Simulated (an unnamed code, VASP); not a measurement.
## Two plane-wave programs on Ge2Pd

File INCAR:

```
  PREC = Accurate
  ENCUT = 630
  EDIFF = 1E-7
  ISMEAR = 0
  SIGMA = 0.1
  LREAL = False
  LASPH = True
  NELM = 120
  ALGO = Normal
  ISIF = 3
  LWAVE = False
  LCHARG = False
  GGA = PE
  IBRION = 2
  NSW = 90
  EDIFFG = -0.04
  GGA_COMPAT = False
  NELMIN = 4
```

The input KPOINTS:

```
Automatic mesh
0
Gamma
  6 6 6
```

The input POSCAR:

```
Ge2Pd
1.0
    1.7004901696      0.9817784572      5.1359153194
   -1.7004901696      0.9817784572      5.1359153194
    0.0000000000     -1.9635569143      5.1359153194
Ge Pd
2 1
Direct
    0.7500000000      0.7500000000      0.7500000000
    0.2500000000      0.2500000000      0.2500000000
    0.0000000000      0.0000000000      0.0000000000
```

Input for the unnamed code:

```yaml
crystal:
  lattice:
    - [1.7004901696, 0.9817784572, 5.1359153194]
    - [-1.7004901696, 0.9817784572, 5.1359153194]
    - [0.0, -1.9635569143, 5.1359153194]
  atoms:
    - { symbol: Ge, position: [0.75, 0.75, 0.75] }
    - { symbol: Ge, position: [0.25, 0.25, 0.25] }
    - { symbol: Pd, position: [0.0, 0.0, 0.0] }
basis:
  ecutwfc: 420
kpoints:
  mp_grid: { grid: [6, 6, 6] }
hamiltonian:
  xc: pbe
scf:
  occupations: { method: gaussian, width: 0.1 }
  lower_state_search: "off"
output:
  forces: true
  stress: true
  eigenvalues: true
relax:
  adjacent_minimum: "off"
  f_tol: 0.04
  max_steps: 70
  cell: { stress_tol: 0.4 }
```

Alike in both runs: task relaxation of cell and atoms; functional PBE; k mesh 6 × 6 × 6; occupations gaussian, width 0.1 eV; no spin polarisation.

```csv
,VASP,unnamed code
version,VASP 6.6.1,unnamed code
potentials or method,"VASP PAW PBE potentials, release 64 (Ge_d, Pd_sv_GW)","scalar-relativistic, plane waves, PAW"
plane-wave cutoff (eV),630,420
valence electrons in the cell,46,46
```

VASP gave:

* gap on the k mesh at the Fermi level, each at its own relaxed structure (eV): none
* relaxed volume (Å³/atom): 17.42
* relaxed length of the cell vector where the two differ most in proportion (Å): 6.267

Question: Which values does the unnamed code return?

Answer: gap on the k mesh at the Fermi level, each at its own relaxed structure (eV): none; relaxed volume (Å³/atom): 18.68; relaxed length of the cell vector where the two differ most in proportion (Å): 4.376.

A gap of «none» marks a metal or a gap that the smearing closes. One of these differences is far larger than is usual between the two programs; its cause wasn't traced.

The k mesh is coarse, so the values compare programs but aren't converged.

Run times:

- unnamed code: 46 s of wall time on 1 thread of an Arm Neoverse V2, started by `dft run input.yaml --threads 1 --pin off --max-ram 2560MiB --backend cpu --events-out ev --progress --plain --runs-dir out`.

Each run was timed once on a shared host, so it is rough. The unnamed code's time covers its whole relaxation, of 18 steps. The unnamed code was a development build.
